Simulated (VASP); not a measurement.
Runs of VASP 6.6.1 on SnGe. The structure is that of space group P3m1 (No. 156), or close to it. The cells are those of the table. 

```tsv
cell	k mesh	smearing	gap on the mesh (eV)	largest force (eV/Å)
a = 4.338, b = 4.338, c = 28.000 Å, angles 90.0, 90.0, 120.0°, 2 atoms	9 × 9 × 1	gaussian 0.01 eV	0.21	0.01
a = 4.338, b = 4.338, c = 19.054 Å, angles 90.0, 90.0, 120.0°, 2 atoms	9 × 9 × 1	gaussian 0.05 eV	0.21	0.01
a = 4.338, b = 4.338, c = 16.277 Å, angles 90.0, 90.0, 120.0°, 2 atoms	6 × 6 × 1	gaussian 0.05 eV	(a)	0.01
a = 4.338, b = 4.338, c = 28.000 Å, angles 90.0, 90.0, 120.0°, 2 atoms	12 × 12 × 1	gaussian 0.1 eV	0.22	-
```

Alike in all rows: task single point; level PBE+D3(BJ); potentials or basis VASP PAW PBE potentials, release 64 (Ge_d, Sn_d); no spin polarisation; cutoff (eV) 410.

Problem. Fill in the values left out.

Solution. (a) 0.19.

Caveats: spin-orbit coupling is left out, which moves the levels of the heavy elements.

A k mesh can miss the band edges, and the runs leave out spin-orbit coupling on Ge, Sn.

Cost: 4 timed runs behind this (PBE+D3(BJ) single point; inputs of 2 atoms) took 43 s to 4.1 min of wall time each, on one MPI rank of Intel Xeon 8481C. Launch command: `mpirun -np 1 vasp_std > vasp.out`. The hosts were shared with other jobs, which can slow a run.
